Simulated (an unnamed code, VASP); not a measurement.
# LaScN2 in VASP and in the unnamed code

```xyz
4
Lattice="3.4560 0.0000 0.0000 0.0000 3.4560 0.0000 0.0000 0.0000 4.8520" Properties=species:S:1:pos:R:3 pbc="T T T"
Sc    0.0000    0.0000    0.0000
N     0.0000    0.0000    2.4260
N     1.7280    1.7280    0.0000
La    1.7280    1.7280    2.4260
```

Alike in both runs: task single point; functional r2SCAN; k mesh 6 × 6 × 4; occupations fermi-dirac, width 0.02 eV; no spin polarisation.

|  | VASP | unnamed code |
| --- | --- | --- |
| version | VASP 6.6.1 | unnamed code |
| potentials or method | VASP PAW PBE potentials, release 64 (Sc_sv, N, La) | plane waves, PAW |
| plane-wave cutoff (eV) | 520 | 500 |
| valence electrons in the cell | 32 | 32 |

```csv
,VASP,unnamed code,unnamed code less VASP
pressure (GPa),10.3,10.3,-0.02
```

VASP's potentials were made for PBE, not for r2SCAN.

Spin-orbit coupling is off throughout.

Cost of the runs:

|  | VASP | unnamed code |
| --- | --- | --- |
| wall time | not given | 3.6 s |
| run on | 1 core | 2 threads |
| processor | Intel Xeon Platinum 8488C (Sapphire Rapids) | Arm Neoverse V2 |
| launch command | `mpirun -np 1 vasp_std > vasp.out` | `dft run input.yaml --threads 2 --pin off --max-ram 2764MiB --backend cpu --events-out ev --progress --plain --runs-dir out` |

Each run was timed once on a host shared with other jobs, which can slow it. A time includes anything else that the run computed. The unnamed code was a development build.
